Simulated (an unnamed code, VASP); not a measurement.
# TiO2 in VASP and in the unnamed code

```xyz
6
Lattice="4.5940 0.0000 0.0000 0.0000 4.5940 0.0000 0.0000 0.0000 2.9590" Properties=species:S:1:pos:R:3 pbc="T T T"
Ti    0.0000    0.0000    0.0000
Ti    2.2970    2.2970    1.4795
O     1.4003    1.4003    0.0000
O     3.1937    3.1937    0.0000
O     3.6973    0.8967    1.4795
O     0.8967    3.6973    1.4795
```

Alike in both runs: task single point; functional HSE06; k mesh 4 × 4 × 4; occupations gaussian, width 0.03 eV; no spin polarisation.

|  | VASP | unnamed code |
| --- | --- | --- |
| version | VASP 6.6.1 | unnamed code |
| potentials or method | VASP PAW PBE potentials, release 64 (Ti_sv, O) | scalar-relativistic, plane waves, PAW |
| plane-wave cutoff (eV) | 520 | 420 |
| valence electrons in the cell | 48 | 48 |

|  | VASP | unnamed code | unnamed code less VASP |
| --- | --- | --- | --- |
| gap on the k mesh at the Fermi level (eV) | 3.35 | 3.39 | +0.031 |
| least direct gap on the mesh (eV) | 3.35 | 3.39 | +0.031 |

The functional is the same, so the differences come from potentials, cutoffs and numerics.

The k mesh is coarse, so the values compare programs but aren't converged.

Run times:

- unnamed code: 33 s of wall time on 8 threads of an Intel Xeon Platinum 8488C (Sapphire Rapids), started by `dft run input.yaml --threads 8 --pin off --max-ram 20480MiB --backend cpu --events-out ev --progress --plain --runs-dir out`.

Each time is that of a single run on a shared host, so it is rough. A run may also have computed things that aren't shown. The unnamed code was a development build.
